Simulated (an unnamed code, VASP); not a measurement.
Two plane-wave programs on CaB6

```xyz
7
Lattice="4.4811 0.0000 0.0000 0.0000 4.4811 0.0000 0.0000 0.0000 4.8655" Properties=species:S:1:pos:R:3 pbc="T T T"
Ca    0.0000    0.0000    0.0000
B     3.6221    3.6221    2.4328
B     0.8589    0.8589    2.4328
B     0.8589    3.6221    2.4328
B     3.6221    0.8589    2.4328
B     0.0000    2.2405    2.4328
B     2.2405    0.0000    2.4328
```

Alike in both runs: functional PBE; k mesh 8 × 8 × 6; occupations gaussian, width 0.1 eV; no spin polarisation.

The unnamed code relaxed the structure, and its values are those at the end. VASP's run is a single point on that final structure, the one shown.

|  | VASP | unnamed code |
| --- | --- | --- |
| version | VASP 6.6.1 | unnamed code |
| potentials or method | VASP PAW PBE potentials, release 64 (Ca_sv, B) | scalar-relativistic, plane waves, PAW |
| plane-wave cutoff (eV) | 520 | 420 |
| valence electrons in the cell | 28 | 28 |

The unnamed code gave:

```
gap on the k mesh at the Fermi level (eV) : none
pressure (GPa)                            : 0.0
rms of the force components (eV/Å)        : 0.003
```

Problem. Which values does VASP return?

Solution. gap on the k mesh at the Fermi level (eV): none; pressure (GPa): 0.0; rms of the force components (eV/Å): 0.006.

A gap of «none» marks a metal or a gap that the smearing closes.

Cost of the runs:

- unnamed code: 24 s of wall time on 1 thread of an Intel Xeon at 2.3 GHz, started by `dft run input.yaml --threads 1 --pin off --max-ram 2560MiB --backend cpu --events-out ev --progress --plain --runs-dir out`.

Each run was timed once on a host shared with other jobs, which can slow it. The unnamed code's time covers its whole relaxation, of 5 steps. The unnamed code was a development build. These times show the scale of the cost.
